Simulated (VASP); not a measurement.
# Cs (Im-3m) in VASP: single point with PBE

Aim: the single point of Cs with PBE.

Program: VASP 6.6.1. These are calculated values, not measurements. Logs are shortened: lines on timing, memory, paths and dates and some standing lists are left out, and cuts for length are marked.

**1. The cell of the first run**

The structure is cubic, space group Im-3m (No. 229). Conventional cell: a = 6.172 Å, b = 6.172 Å, c = 6.172 Å, α = 90.00°, β = 90.00°, γ = 90.00°.

**2. Single point, PBE (117.54 Å³/atom)**

The input, INCAR:

```
SYSTEM = Cs
ALGO = Normal
EDIFF = 1E-6
ENCUT = 500
GGA = PE
GGA_COMPAT = .False.
ISIF = 2
ISMEAR = 0
LASPH = .True.
LCHARG = .False.
LREAL = .False.
LWAVE = .False.
NBANDS = 10
NELM = 120
PREC = Accurate
SIGMA = 0.05
```

The input, KPOINTS:

```
k-points
0
Gamma
  10 10 10
  0 0 0
```

The input, POSCAR:

```
Cs
1.0
   -3.0858520276      3.0858520276      3.0858520276
    3.0858520276     -3.0858520276      3.0858520276
    3.0858520276      3.0858520276     -3.0858520276
Cs
1
Direct
    0.0000000000      0.0000000000      0.0000000000
```

Potentials or basis: VASP PAW PBE potentials, release 64 (Cs_sv).

Started as:

```console
$ cat potpaw_PBE.64/Cs_sv/POTCAR > POTCAR
$ mpirun -np 1 vasp_std > vasp.out
```

OUTCAR:

```text
SYSTEM = Cs
   EDIFF = 1E-6
   ENCUT = 500
   GGA = PE
   ISIF = 2
   ISMEAR = 0
   LASPH = .True.
   LREAL = .False.
   NELM = 120
   PREC = Accurate

 ion  position               nearest neighbor table
   1  0.000  0.000  0.000-

  LATTYP: Found a body centered cubic cell.
 ALAT       =     6.1717040552

  Lattice vectors:

 A1 = (  -3.0858520276,   3.0858520276,   3.0858520276)
 A2 = (   3.0858520276,  -3.0858520276,   3.0858520276)
 A3 = (   3.0858520276,   3.0858520276,  -3.0858520276)

Analysis of symmetry for initial positions (statically):
=====================================================================
 Subroutine PRICEL returns:
 Original cell was already a primitive cell.

 Routine SETGRP: Setting up the symmetry group for a
 body centered cubic supercell.

 Subroutine GETGRP returns: Found 48 space group operations
 (whereof 48 operations were pure point group operations)
 out of a pool of 48 trial point group operations.

The static configuration has the point symmetry O_h .

Analysis of symmetry for dynamics (positions and initial velocities):
=====================================================================
 Subroutine PRICEL returns:
 Original cell was already a primitive cell.

 Routine SETGRP: Setting up the symmetry group for a
 body centered cubic supercell.

 Subroutine GETGRP returns: Found 48 space group operations
 (whereof 48 operations were pure point group operations)
 out of a pool of 48 trial point group operations.

The dynamic configuration has the point symmetry O_h .

 Subroutine INISYM returns: Found 48 space group operations
 (whereof 48 operations are pure point group operations),
 and found     1 'primitive' translations

----------------------------------------------------------------------------------------

                                     Primitive cell

  volume of cell :     117.5399

  direct lattice vectors                    reciprocal lattice vectors
    -3.085852028  3.085852028  3.085852028     0.000000000  0.162029804  0.162029804
     3.085852028 -3.085852028  3.085852028     0.162029804  0.000000000  0.162029804
     3.085852028  3.085852028 -3.085852028     0.162029804  0.162029804  0.000000000

  length of vectors
     5.344852496  5.344852496  5.344852496     0.229144747  0.229144747  0.229144747

  position of ions in fractional coordinates (direct lattice)
     0.000000000  0.000000000  0.000000000

  ion indices of the primitive-cell ions
   primitive index   ion index
                 1           1

----------------------------------------------------------------------------------------

 KPOINTS: k-points

Automatic generation of k-mesh.
 Grid dimensions read from file:
 generate k-points for:   10   10   10

 Generating k-lattice:

  Cartesian coordinates                     Fractional coordinates (reciprocal lattice)
     0.000000000  0.016202980  0.016202980     0.100000000  0.000000000  0.000000000
     0.016202980  0.000000000  0.016202980     0.000000000  0.100000000  0.000000000
     0.016202980  0.016202980  0.000000000     0.000000000  0.000000000  0.100000000

  Length of vectors
     0.022914475  0.022914475  0.022914475

  Shift w.r.t. Gamma in fractional coordinates (k-lattice)
     0.000000000  0.000000000  0.000000000

 Subroutine IBZKPT returns following result:
 ===========================================

 Found     47 irreducible k-points:

 Following reciprocal coordinates:
            Coordinates               Weight
  0.000000  0.000000  0.000000      1.000000
  0.100000  0.000000  0.000000     12.000000
  0.200000  0.000000  0.000000     12.000000
  0.300000  0.000000  0.000000     12.000000
  0.400000  0.000000  0.000000     12.000000
  0.500000  0.000000  0.000000      6.000000
[... 16 lines left out ...]
  0.300000  0.300000  0.100000      8.000000
 -0.300000  0.300000  0.100000     24.000000
 [... further k-points ...]
   k-points           NKPTS =     47   k-points in BZ     NKDIM =     47   number of bands    NBANDS=     10
   number of dos      NEDOS =    301   number of ions     NIONS =      1
   total plane-waves  NPLWV =  64000
   dimension x,y,z NGX =    40 NGY =   40 NGZ =   40
   dimension x,y,z NGXF=    80 NGYF=   80 NGZF=   80
   ions per type =               1
   NGX,Y,Z   is equivalent  to a cutoff of  12.44, 12.44, 12.44 a.u.
   NGXF,Y,Z  is equivalent  to a cutoff of  24.88, 24.88, 24.88 a.u.
 SYSTEM =  Cs
   PREC   = accura    normal or accurate (medium, high low for compatibility)
   ISTART =      0    job   : 0-new  1-cont  2-samecut
   ICHARG =      2    charge: 1-file 2-atom 10-const
   ISPIN  =      1    spin polarized calculation?
   LNONCOLLINEAR =      F non collinear calculations
   LSORBIT =      F    spin-orbit coupling
   LASPH  =      T    aspherical Exc in radial PAW
   ENCUT  =  500.0 eV  36.75 Ry    6.06 a.u.   9.74  9.74  9.74*2*pi/ulx,y,z
   NELM   =    120;   NELMIN=  2; NELMDL= -5     # of ELM steps
   EDIFF  = 0.1E-05   stopping-criterion for ELM
   LREAL  =      F    real-space projection
   EDIFFG = 0.1E-04   stopping-criterion for IOM
   NSW    =      0    number of steps for IOM
   IBRION =     -1    ionic relax: 0-MD 1-quasi-New 2-CG
   NFREE  =      0    steps in history (QN), initial steepest desc. (CG)
   ISIF   =      2    stress and relaxation
   ISYM   =      2    0-nonsym 1-usesym 2-fastsym
   POTIM  = 0.5000    time-step for ionic-motion
   TEBEG  =    0.0;   TEEND  =   0.0 temperature during run
   PSTRESS=    0.0 pullay stress
   NELECT =       9.0000    total number of electrons
   NUPDOWN=      -1.0000    fix difference up-down
   EMIN   =  10.00;   EMAX   =-10.00  energy-range for DOS
   EFERMI =   0.00;   METHOD = LEGACY
   ISMEAR =     0;   SIGMA  =   0.05  broadening in eV -4-tet -1-fermi 0-gaus
   EFERMI_NEDOS =   21; number of points for ismear=-14 and -15
   IALGO  =     38    algorithm
   IMIX   =      4    mixing-type and parameters
     AMIX     =   0.40;   BMIX     =  1.00
     AMIX_MAG =   1.60;   BMIX_MAG =  1.00
  volume/ion in A,a.u.               =     117.54       793.20
  Fermi-wavevector in a.u.,A,eV,Ry     =   0.695175  1.313690  6.575257  0.483268
  Thomas-Fermi vector in A             =   1.777873
   LORBIT       =      0    0 simple, 1 ext, 2 COOP (PROOUT), +10 PAW based schemes
   GGA     = PE    functional components
   LHFCALC =     F    Hartree Fock is set to
   AEXX    =    0.0000 exact exchange contribution
   IVDW    =     0    specifies the selected vdW correction
   LEPSILON=     F    determine dielectric tensor
   LRPA    =     F    only Hartree local field effects (RPA)
 non-spin polarized calculation
 Gauss-broadening in eV      SIGMA  =   0.05
  energy-cutoff  :      500.00
  volume of cell :      117.54
 maximum number of plane-waves:      3043
   NGX = 19   NGY = 19   NGZ = 19

 number of electron       9.0000002 magnetization

 Free energy of the ion-electron system (eV)
  ---------------------------------------------------
  ext. energy  EPLUGINS =         0.00000000
  ---------------------------------------------------
  free energy    TOTEN  =        -0.84735229 eV

  energy without entropy =       -0.84397057  energy(sigma->0) =       -0.84566143

 E-fermi :   0.4140     XC(G=0):  -5.3529

 val. band max:        0.3678100669   @ k =  -0.3000   0.3000   0.3000
 cond. band min:       0.4202967093   @ k =   0.3000   0.2000   0.0000
 fundamental gap:      0.0524866424
 Fermi energy:         0.4139747258

 k-point     1 :       0.0000    0.0000    0.0000
  band No.  band energies     occupation
      1     -23.4708      2.00000
      2     -10.2171      2.00000
      3     -10.2171      2.00000
      4     -10.2171      2.00000
      5      -1.2564      2.00000
      6       2.8787      0.00000
      7       2.8787      0.00000
      8       2.8787      0.00000
      9       3.7214      0.00000
     10       3.7214      0.00000

 k-point     2 :       0.1000    0.0000    0.0000
  band No.  band energies     occupation
      1     -23.4701      2.00000
      2     -10.2296      2.00000
      3     -10.2212      2.00000
      4     -10.2171      2.00000
      5      -1.1484      2.00000
      6       2.7621      0.00000
      7       2.7716      0.00000
      8       2.9866      0.00000
      9       3.5563      0.00000
     10       3.7021      0.00000

 k-point     3 :       0.2000    0.0000    0.0000
  band No.  band energies     occupation
      1     -23.4686      2.00000
      2     -10.2621      2.00000
      3     -10.2319      2.00000
      4     -10.2171      2.00000
      5      -0.8390      2.00000
      6       2.3723      0.00000
      7       2.5117      0.00000
      8       3.3056      0.00000
      9       3.5184      0.00000
     10       3.6944      0.00000

 k-point     4 :       0.3000    0.0000    0.0000
  band No.  band energies     occupation
      1     -23.4668      2.00000
      2     -10.3013      2.00000
      3     -10.2450      2.00000
      4     -10.2171      2.00000
      5      -0.3756      2.00000
      6       1.8898      0.00000
      7       2.2677      0.00000
      8       3.6277      0.00000
      9       3.7739      0.00000
     10       3.8206      0.00000

 k-point     5 :       0.4000    0.0000    0.0000
  band No.  band energies     occupation
      1     -23.4653      2.00000
      2     -10.3324      2.00000
      3     -10.2555      2.00000
      4     -10.2172      2.00000
      5       0.1423      2.00000
      6       1.4773      0.00000
      7       2.1028      0.00000
      8       3.6263      0.00000
      9       3.9704      0.00000
     10       4.4997      0.00000

 k-point     6 :       0.5000    0.0000    0.0000
  band No.  band energies     occupation
      1     -23.4647      2.00000
      2     -10.3442      2.00000
      3     -10.2595      2.00000
      4     -10.2172      2.00000
      5       0.4439      0.39655
      6       1.2498      0.00000
      7       2.0453      0.00000
      8       3.5512      0.00000
      9       4.1605      0.00000
     10       4.6867      0.00000
[... 183 lines left out ...]
 k-point    21 :       0.3000    0.2000    0.1000
  band No.  band energies     occupation
      1     -23.4645      2.00000
      2     -10.3176      2.00000
      3     -10.2738      2.00000
      4     -10.2396      2.00000
      5       0.8222      0.00000
      6       1.3604      0.00000
      7       1.6423      0.00000
      8       3.4274      0.00000
      9       4.0536      0.00000
     10       4.2033      0.00000

 k-point    22 :      -0.2000    0.2000    0.1000
  band No.  band energies     occupation
      1     -23.4681      2.00000
      2     -10.2620      2.00000
      3     -10.2362      2.00000
      4     -10.2272      2.00000
      5      -0.7375      2.00000
      6       2.3983      0.00000
      7       2.5632      0.00000
      8       3.0162      0.00000
      9       3.2783      0.00000
     10       4.0295      0.00000

 k-point    23 :       0.3000    0.3000    0.1000
  band No.  band energies     occupation
      1     -23.4643      2.00000
      2     -10.2970      2.00000
      3     -10.2970      2.00000
      4     -10.2436      2.00000
      5       1.2852      0.00000
      6       1.3171      0.00000
      7       1.3171      0.00000
      8       3.2007      0.00000
      9       4.1145      0.00000
     10       4.1145      0.00000

 k-point    24 :      -0.3000    0.3000    0.1000
  band No.  band energies     occupation
      1     -23.4663      2.00000
      2     -10.2996      2.00000
      3     -10.2495      2.00000
      4     -10.2267      2.00000
      5      -0.2803      2.00000
      6       1.8955      0.00000
      7       2.3425      0.00000
      8       3.1251      0.00000
      9       3.7847      0.00000
     10       4.0622      0.00000

 [... further k-points ...]

------------------------ aborting loop because EDIFF is reached ----------------------------------------

  FORCE on cell =-STRESS in cart. coord.  units (eV):
  Direction    XX          YY          ZZ          XY          YZ          ZX
  --------------------------------------------------------------------------------------
  -------------------------------------------------------------------------------------
  Total       -0.0079943     -0.0079943     -0.0079943      0.0000000     -0.0000000      0.0000000
  in kB       -0.1089692     -0.1089692     -0.1089692      0.0000000     -0.0000000      0.0000000
  external PRESSURE =      -0.1089692 kB  Pullay stress =       0.0000000 kB

 VOLUME and BASIS-vectors are now :
 -----------------------------------------------------------------------------
  energy-cutoff  :      500.00
  volume of cell :      117.54
      direct lattice vectors                 reciprocal lattice vectors
    -3.085852028  3.085852028  3.085852028     0.000000000  0.162029804  0.162029804
     3.085852028 -3.085852028  3.085852028     0.162029804  0.000000000  0.162029804
     3.085852028  3.085852028 -3.085852028     0.162029804  0.162029804  0.000000000

 POSITION                                       TOTAL-FORCE (eV/Angst)
 -----------------------------------------------------------------------------------
      0.00000      0.00000      0.00000         0.000000      0.000000      0.000000
 -----------------------------------------------------------------------------------
    total drift:                               -0.000000     -0.000000     -0.000000

  FREE ENERGIE OF THE ION-ELECTRON SYSTEM (eV)
  ---------------------------------------------------
  free  energy   TOTEN  =        -0.8473522881 eV

  energy  without entropy=       -0.8439705695  energy(sigma->0) =       -0.84566143
```

Wall time 38 s (1 thread of Intel Xeon (Emerald Rapids), shared host); peak memory 0.25 GiB.

Results:

```
Free energy            : -0.8474 eV
Pressure               : 0.0 GPa
Band gap on the k mesh : zero (an odd number of electrons rules out a gap without spin polarisation)
```

Levels at points of the mesh, in eV from the Fermi level:
```csv
k point,band 2,band 3,band 4,band 5,band 6,band 7
"(0.00, 0.00, 0.00)",-10.63,-10.63,-10.63,-1.67,2.46,2.46
"(0.50, 0.00, 0.00)",-10.76,-10.67,-10.63,0.03,0.84,1.63
"(0.50, 0.50, 0.50)",-10.72,-10.72,-10.72,0.65,0.65,2.94
```

Caveat: spin-orbit coupling is left out, which moves the levels of the heavy elements.

The gap in the log of VASP goes by the Fermi energy; the results here count the filled bands.